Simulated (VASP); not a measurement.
# BeCd2Se3 (P-4m2) in VASP: further runs

Runs on BeCd2Se3. Level: PBE. Tasks: single point.

Everything below comes from runs of VASP 6.6.1. Logs are shortened: lines on timing, memory, paths and dates and some standing lists are left out, and cuts for length are marked.

### Step 1. The cell of the first run

It takes space group P-4m2 (No. 115, tetragonal). Conventional cell: a = 5.199 Å, b = 5.199 Å, c = 5.297 Å, α = 90.00°, β = 90.00°, γ = 90.00°. Within 3.5 Å of Be (site symmetry -4m2) lie 2 Se at 2.65 Å and 4 Cd at 2.96 Å. Within 3.8 Å of Cd (site symmetry 2mm) lie 6 Se at 2.88 to 2.96 Å and 2 Be at 2.96 Å. Within 3.5 Å of Se (site symmetry -4m2) lie 2 Se at 2.65 Å and 4 Cd at 2.88 Å. Within 3.5 Å of Se (site symmetry -4m2) lie 2 Be at 2.65 Å and 4 Cd at 2.88 Å. Se (site symmetry -4m2) has 2 Se at 2.65 Å and 4 Cd at 2.96 Å within 3.5 Å.

The cell was generated, and may not be a known phase.

### Step 2. Single point, PBE

File INCAR:

```
SYSTEM = BeCd2Se3
PREC = Accurate ; ENCUT = 520
EDIFF = 1E-7 ; ISMEAR = 0
SIGMA = 0.1 ; LREAL = .False.
LASPH = .True. ; NELM = 60
ALGO = Normal ; ISIF = 2
LWAVE = .False. ; LCHARG = .False.
GGA = PE ; NBANDS = 31
```

File KPOINTS:

```
regular mesh
0
Gamma
  4 4 4
  0 0 0
```

File POSCAR:

```
BeCd2Se3
1.0
    5.1986270874      0.0000000000      0.0000000000
    0.0000000000      5.1986270874      0.0000000000
    0.0000000000      0.0000000000      5.2966442713
Be Cd Se
1 2 3
Direct
    0.0000000000      0.0000000000      0.5000000000
    0.0000000000      0.5000000000      0.2342443599
    0.5000000000      0.0000000000      0.7657556401
    0.5000000000      0.5000000000      0.0000000000
    0.0000000000      0.0000000000      0.0000000000
    0.5000000000      0.5000000000      0.5000000000
```

Potentials or basis: VASP PAW PBE potentials, release 64 (Be, Cd, Se).

Launch:

```bash
cat potpaw_PBE.64/Be/POTCAR potpaw_PBE.64/Cd/POTCAR potpaw_PBE.64/Se/POTCAR > POTCAR
mpirun -np 1 vasp_std > vasp.out
```

OUTCAR:

```text
SYSTEM = BeCd2Se3
   PREC = Accurate
   ENCUT = 520
   EDIFF = 1E-7
   ISMEAR = 0
   LREAL = .False.
   LASPH = .True.
   NELM = 60
   ISIF = 2
   GGA = PE

 ion  position               nearest neighbor table
   1  0.000  0.000  0.500-   2 2.96   3 2.96   2 2.96   3 2.96
   2  0.000  0.500  0.234-   4 2.88   5 2.88   5 2.88   4 2.88   1 2.96   1 2.96   6 2.96   6 2.96

   3  0.500  0.000  0.766-   4 2.88   5 2.88   4 2.88   5 2.88   1 2.96   6 2.96   1 2.96   6 2.96

   4  0.500  0.500  0.000-   6 2.65   6 2.65   2 2.88   3 2.88   3 2.88   2 2.88
   5  0.000  0.000  0.000-   2 2.88   3 2.88   2 2.88   3 2.88
   6  0.500  0.500  0.500-   4 2.65   4 2.65   2 2.96   3 2.96   3 2.96   2 2.96

  LATTYP: Found a simple tetragonal cell.
 ALAT       =     5.1986270874
 C/A-ratio  =     1.0188544364

  Lattice vectors:

 A1 = (   5.1986270874,   0.0000000000,   0.0000000000)
 A2 = (   0.0000000000,   5.1986270874,   0.0000000000)
 A3 = (   0.0000000000,   0.0000000000,   5.2966442713)

Analysis of symmetry for initial positions (statically):
=====================================================================
 Subroutine PRICEL returns:
 Original cell was already a primitive cell.

 Routine SETGRP: Setting up the symmetry group for a
 simple tetragonal supercell.

 Subroutine GETGRP returns: Found  8 space group operations
 (whereof  8 operations were pure point group operations)
 out of a pool of 16 trial point group operations.

The static configuration has the point symmetry D_2d.

Analysis of symmetry for dynamics (positions and initial velocities):
=====================================================================
 Subroutine PRICEL returns:
 Original cell was already a primitive cell.

 Routine SETGRP: Setting up the symmetry group for a
 simple tetragonal supercell.

 Subroutine GETGRP returns: Found  8 space group operations
 (whereof  8 operations were pure point group operations)
 out of a pool of 16 trial point group operations.

The dynamic configuration has the point symmetry D_2d.

 Subroutine INISYM returns: Found  8 space group operations
 (whereof  8 operations are pure point group operations),
 and found     1 'primitive' translations

----------------------------------------------------------------------------------------

                                     Primitive cell

  volume of cell :     143.1456
[... 91 lines left out ...]
   LREAL  =      F    real-space projection
   EDIFFG = 0.1E-05   stopping-criterion for IOM
   NSW    =      0    number of steps for IOM
   IBRION =     -1    ionic relax: 0-MD 1-quasi-New 2-CG
   NFREE  =      0    steps in history (QN), initial steepest desc. (CG)
   ISIF   =      2    stress and relaxation
   ISYM   =      2    0-nonsym 1-usesym 2-fastsym
   POTIM  = 0.5000    time-step for ionic-motion
   TEBEG  =    0.0;   TEEND  =   0.0 temperature during run
   PSTRESS=    0.0 pullay stress
   NELECT =      44.0000    total number of electrons
   NUPDOWN=      -1.0000    fix difference up-down
   EMIN   =  10.00;   EMAX   =-10.00  energy-range for DOS
   EFERMI =   0.00;   METHOD = LEGACY
   ISMEAR =     0;   SIGMA  =   0.10  broadening in eV -4-tet -1-fermi 0-gaus
   EFERMI_NEDOS =   21; number of points for ismear=-14 and -15
   IALGO  =     38    algorithm
   IMIX   =      4    mixing-type and parameters
     AMIX     =   0.40;   BMIX     =  1.00
     AMIX_MAG =   1.60;   BMIX_MAG =  1.00
  volume/ion in A,a.u.               =      23.86       161.00
  Fermi-wavevector in a.u.,A,eV,Ry     =   1.104841  2.087846 16.608265  1.220673
  Thomas-Fermi vector in A             =   2.241319
   LORBIT       =      0    0 simple, 1 ext, 2 COOP (PROOUT), +10 PAW based schemes
   GGA     = PE    functional components
   LHFCALC =     F    Hartree Fock is set to
   AEXX    =    0.0000 exact exchange contribution
   IVDW    =     0    specifies the selected vdW correction
   LEPSILON=     F    determine dielectric tensor
   LRPA    =     F    only Hartree local field effects (RPA)
 non-spin polarized calculation
 Gauss-broadening in eV      SIGMA  =   0.10
  energy-cutoff  :      520.00
  volume of cell :      143.15
 maximum number of plane-waves:      3874
 NGX is ok and might be reduce to    40

 number of electron      44.0000005 magnetization

 Free energy of the ion-electron system (eV)
  ---------------------------------------------------
  ext. energy  EPLUGINS =         0.00000000
  ---------------------------------------------------
  free energy    TOTEN  =       -14.70193773 eV

  energy without entropy =      -14.69440017  energy(sigma->0) =      -14.69816895

 E-fermi :   2.5152     XC(G=0):  -9.3953

 val. band max:        2.4166066950   @ k =   0.0000   0.0000   0.2500
 cond. band min:       2.5463091013   @ k =   0.0000   0.0000   0.5000
 fundamental gap:      0.1297024063
 Fermi energy:         2.5151862223

 k-point     1 :       0.0000    0.0000    0.0000
  band No.  band energies     occupation
      1     -11.7458      2.00000
      2     -10.4145      2.00000
      3      -8.3329      2.00000
      4      -6.1632      2.00000
      5      -6.0279      2.00000
      6      -6.0279      2.00000
[... 601 lines left out ...]
     30       8.0743      0.00000
     31       8.1193      0.00000

------------------------ aborting loop because EDIFF is reached ----------------------------------------

  FORCE on cell =-STRESS in cart. coord.  units (eV):
  Direction    XX          YY          ZZ          XY          YZ          ZX
  --------------------------------------------------------------------------------------
  -------------------------------------------------------------------------------------
  Total        0.0911266      0.0911266      0.4285487      0.0000000      0.0000000      0.0000000
  in kB        1.0199469      1.0199469      4.7965899      0.0000000      0.0000000      0.0000000
  external PRESSURE =       2.2788279 kB  Pullay stress =       0.0000000 kB

 VOLUME and BASIS-vectors are now :
 -----------------------------------------------------------------------------
  energy-cutoff  :      520.00
  volume of cell :      143.15
      direct lattice vectors                 reciprocal lattice vectors
     5.198627087  0.000000000  0.000000000     0.192358479  0.000000000  0.000000000
     0.000000000  5.198627087  0.000000000     0.000000000  0.192358479  0.000000000
     0.000000000  0.000000000  5.296644271     0.000000000  0.000000000  0.188798784

 POSITION                                       TOTAL-FORCE (eV/Angst)
 -----------------------------------------------------------------------------------
      0.00000      0.00000      2.64832        -0.000000      0.000000      0.000000
      0.00000      2.59931      1.24071         0.000000      0.000000      0.022279
      2.59931      0.00000      4.05594        -0.000000      0.000000     -0.022279
      2.59931      2.59931      0.00000        -0.000000     -0.000000      0.000000
      0.00000      0.00000      0.00000        -0.000000      0.000000      0.000000
      2.59931      2.59931      2.64832        -0.000000     -0.000000      0.000000
 -----------------------------------------------------------------------------------
    total drift:                               -0.000000      0.000000     -0.000000

  FREE ENERGIE OF THE ION-ELECTRON SYSTEM (eV)
  ---------------------------------------------------
  free  energy   TOTEN  =       -14.7019377285 eV

  energy  without entropy=      -14.6944001688  energy(sigma->0) =      -14.69816895
```

OSZICAR:

```text
N       E                     dE             d eps       ncg     rms          rms(c)
DAV:   1     0.263333848905E+03    0.26333E+03   -0.20342E+04  1116   0.127E+03
DAV:   2     0.116255515310E+01   -0.26217E+03   -0.25146E+03  1249   0.294E+02
DAV:   3    -0.153607533058E+02   -0.16523E+02   -0.16263E+02  1386   0.708E+01
DAV:   4    -0.155445372058E+02   -0.18378E+00   -0.18360E+00  1221   0.712E+00
DAV:   5    -0.155462961485E+02   -0.17589E-02   -0.17587E-02  1372   0.637E-01    0.882E+00
DAV:   6    -0.147337533641E+02    0.81254E+00   -0.17190E+00  1295   0.108E+01    0.694E+00
DAV:   7    -0.147060983074E+02    0.27655E-01   -0.54843E-01  1277   0.334E+00    0.316E+00
DAV:   8    -0.147038829202E+02    0.22154E-02   -0.75131E-02  1249   0.213E+00    0.473E-01
DAV:   9    -0.147018114573E+02    0.20715E-02   -0.13943E-02  1270   0.906E-01    0.972E-02
DAV:  10    -0.147018998052E+02   -0.88348E-04   -0.87630E-04  1284   0.183E-01    0.576E-02
DAV:  11    -0.147019255593E+02   -0.25754E-04   -0.16062E-04  1244   0.667E-02    0.180E-02
DAV:  12    -0.147019369193E+02   -0.11360E-04   -0.26570E-05  1291   0.302E-02    0.667E-03
DAV:  13    -0.147019376414E+02   -0.72211E-06   -0.24306E-06  1249   0.728E-03    0.296E-03
DAV:  14    -0.147019377285E+02   -0.87091E-07   -0.51116E-07  1192   0.497E-03
   1 F= -.14701938E+02 E0= -.14698169E+02  d E =-.753756E-02
```

stdout:

```text
POSCAR found type information on POSCAR BeCdSe
 POSCAR found :  3 types and       6 ions
 scaLAPACK will be used
 LDA part: xc-table for (Slater+PW92), standard interpolation
 POSCAR, INCAR and KPOINTS ok, starting setup
 FFT: planning ... GRIDC
 FFT: planning ... GRID_SOFT
 FFT: planning ... GRID
 WAVECAR not read
 entering main loop
```

It took 28 s on 1 thread of Intel Xeon 6975P-C (Granite Rapids), shared host; peak memory 0.27 GiB.

What came out:

| Quantity | Value |
| --- | --- |
| Free energy | -14.7019 eV |
| Pressure | 0.2 GPa |
| Largest force | 0.022 eV/Å |
| Band gap on the k mesh | zero (bands 22 and 23 overlap by 0.61 eV) |

Forces on the atoms (eV/Å):
```
Be   0.000  0.000  0.000
Cd   0.000  0.000  0.022
Cd   0.000  0.000 -0.022
Se   0.000  0.000  0.000
Se   0.000  0.000  0.000
Se   0.000  0.000  0.000
```

Caveat: semilocal functionals underestimate gaps, and a narrow one can read as zero.

### Step 3. Single point, PBE

This run uses another cell than the first one, of 26.57 Å³/atom.

File INCAR:

```
SYSTEM = BeCd2Se3
PREC = Accurate ; ENCUT = 520
EDIFF = 1E-6 ; ISMEAR = 0
SIGMA = 0.1 ; LREAL = .FALSE.
LASPH = .TRUE. ; NELM = 80
ALGO = Normal ; ISIF = 2
LWAVE = .FALSE. ; LCHARG = .FALSE.
GGA = PE ; NBANDS = 31
```

File KPOINTS:

```
regular mesh
0
G
  4 4 4
  0 0 0
```

File POSCAR:

```
BeCd2Se3
1.0
    4.8193075700      0.0000000000      0.0000000000
    0.0000000000      4.8193075700      0.0000000000
    0.0000000000      0.0000000000      6.8630527100
Be Cd Se
1 2 3
Direct
    0.0000000000      0.0000000000      0.5000000000
    0.0000000000      0.5000000000      0.2679100000
    0.5000000000      0.0000000000      0.7320900000
    0.5000000000      0.5000000000      0.0000000000
    0.0000000000      0.0000000000      0.0000000000
    0.5000000000      0.5000000000      0.5000000000
```

Potentials or basis: VASP PAW PBE potentials, release 64 (Be, Cd, Se).

Launch:

```bash
cat potpaw_PBE.64/Be/POTCAR potpaw_PBE.64/Cd/POTCAR potpaw_PBE.64/Se/POTCAR > POTCAR
mpirun -np 1 vasp_std > vasp.out
```

It took 31 s on 1 thread of Intel Xeon 6975P-C (Granite Rapids), shared host; peak memory 0.29 GiB.

It converged, with:

| Quantity | Value |
| --- | --- |
| Free energy | -13.5393 eV |
| Pressure | -4.4 GPa |
| Largest force | 0.450 eV/Å |
| Band gap on the k mesh | zero (bands 22 and 23 overlap by 1.32 eV) |

Forces on the atoms (eV/Å):
```
Be   0.000  0.000  0.000
Cd   0.000  0.000 -0.450
Cd   0.000  0.000  0.450
Se   0.000  0.000  0.000
Se   0.000  0.000  0.000
Se   0.000  0.000  0.000
```

Levels at points of the mesh, in eV from the Fermi level:
```tsv
k point	band 19	band 20	band 21	band 22	band 23	band 24	band 25	band 26
(0.00, 0.00, 0.00)	-1.86	-1.73	-0.12	0.11	0.11	1.21	2.13	2.74
(0.50, 0.00, 0.00)	-1.98	-1.87	-1.11	-0.32	0.13	0.31	1.67	2.04
(0.50, 0.50, 0.00)	-2.80	-2.24	0.46	0.84	0.84	1.22	1.22	3.20
(0.00, 0.00, 0.50)	-2.56	-1.77	-0.59	0.22	0.22	0.56	2.21	2.61
(0.50, 0.00, 0.50)	-1.97	-1.81	-1.72	-1.41	-0.16	0.44	0.90	1.38
(0.50, 0.50, 0.50)	-2.35	-1.85	-0.12	0.84	0.84	0.98	1.88	1.88
```

Caveat: the cell stands under tension.

The gap in the log of VASP goes by the Fermi energy; the results here count the filled bands.